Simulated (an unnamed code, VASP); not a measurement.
## Two plane-wave programs on TiB2

```xyz
3
Lattice="2.9947 0.0000 0.0000 -1.4974 2.5935 0.0000 0.0000 0.0000 3.1567" Properties=species:S:1:pos:R:3 pbc="T T T"
Ti    0.0000    0.0000    0.0000
B     0.0000    1.7290    1.5784
B     1.4974    0.8645    1.5784
```

Alike in both runs: functional LDA; k mesh 9 × 9 × 6; occupations gaussian, width 0.1 eV; no spin polarisation.

The unnamed code relaxed the structure, and its values are those at the end. VASP's run is a single point on that final structure, the one shown.

```csv
,VASP,unnamed code
version,VASP 6.6.1,unnamed code
potentials or method,"VASP PAW LDA potentials, release 64 (Ti_sv, B), cutoff 520 eV","scalar-relativistic, plane waves, PAW"
valence electrons in the cell,18,18
```

|  | VASP | unnamed code | unnamed code less VASP |
| --- | --- | --- | --- |
| gap on the k mesh at the Fermi level (eV) | none | none | - |
| pressure (GPa) | 0.7 | 0.0 | -0.67 |

LDA's correlation is that of Perdew and Zunger in VASP and of Perdew and Wang (1992) in the unnamed code. A gap of «none» marks a metal or a gap that the smearing closes.

Cost of the runs:

|  | unnamed code | VASP |
| --- | --- | --- |
| wall time | 1.7 s | not given |
| run on | 4 threads | 1 core |
| processor | Intel Xeon 6975P-C (Granite Rapids) | Intel Xeon Platinum 8259CL (Skylake/Cascade Lake) |
| launch command | `dft run input.yaml --threads 4 --pin off --max-ram 10240MiB --backend cpu --events-out ev --progress --plain --runs-dir out` | `mpirun -np 1 vasp_std > vasp.out` |

Each run was timed once on a host shared with other jobs, which can slow it. The unnamed code's time covers its whole relaxation, of 5 steps. The unnamed code was a development build. These times show the scale of the cost.
